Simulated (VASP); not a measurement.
Input of a VASP 6.6.1 run:

File POSCAR:

```
LaAgS2
1.0
    2.1300357316      1.2297767030      5.9292429295
   -2.1300357316      1.2297767030      5.9292429295
    0.0000000000     -2.4595534060      5.9292429295
Ag La S
1 1 2
Direct
    0.9944977269     -0.0001959154      0.0007876241
    0.5126211146      0.4981453011      0.4955850876
    0.2226314740      0.2710907550      0.2506402558
    0.7411977871      0.7376044202      0.7658388300
```

The input INCAR.step1:

```
PREC = Accurate ; ENCUT = 520
ISMEAR = -1 ; SIGMA = 0.039
LREAL = False ; LASPH = True
NELM = 60 ; NBANDS = 25
GGA = PE ; ALGO = Normal
EDIFF = 1E-4 ; LWAVE = True
LCHARG = False
```

The input INCAR.step2:

```
PREC = Accurate ; ENCUT = 520
EDIFF = 1E-6 ; ISMEAR = -1
SIGMA = 0.039 ; LREAL = False
LASPH = True ; NELM = 60
ALGO = Normal ; ISIF = 2
LWAVE = False ; LCHARG = False
METAGGA = R2SCAN ; LMIXTAU = True
NBANDS = 25 ; ISTART = 1
```

The input KPOINTS:

```
Automatic mesh
0
Gamma
  4 4 4
```

Potentials or basis: VASP PAW PBE potentials, release 64 (Ag, La, S).

Launch:

```console
$ cat potpaw_PBE.64/Ag/POTCAR potpaw_PBE.64/La/POTCAR potpaw_PBE.64/S/POTCAR > POTCAR
$ cp INCAR.step1 INCAR
$ mpirun -np 1 vasp_std > vasp.out
$ cp INCAR.step2 INCAR
$ mpirun -np 1 vasp_std > vasp.out
```

Q: Estimate the band gap on the k mesh.

A: 2.60 eV (least direct gap 2.66 eV).

Q: Predict the largest force.

A: 0.785 eV/Å.

Q: What does it give for the pressure?

A: 0.7 GPa.

Forces on the atoms (eV/Å):
```
Ag   0.010  0.012  0.096
La  -0.477 -0.359 -0.510
S    0.555  0.104  0.526
S   -0.088  0.243 -0.112
```

Caveat: the k points lie up to 0.43 Å⁻¹ apart; the PAW data sets were made with another functional, which shifts forces and pressure a little; spin-orbit coupling is left out, which moves the levels of the heavy elements. A k mesh can miss the band edges.

Time and hardware: the r2SCAN single point behind this (4 atoms in its input) needed 10 min on one MPI rank of Intel Xeon 6975P-C (Granite Rapids). The host was shared, so the time is rough.
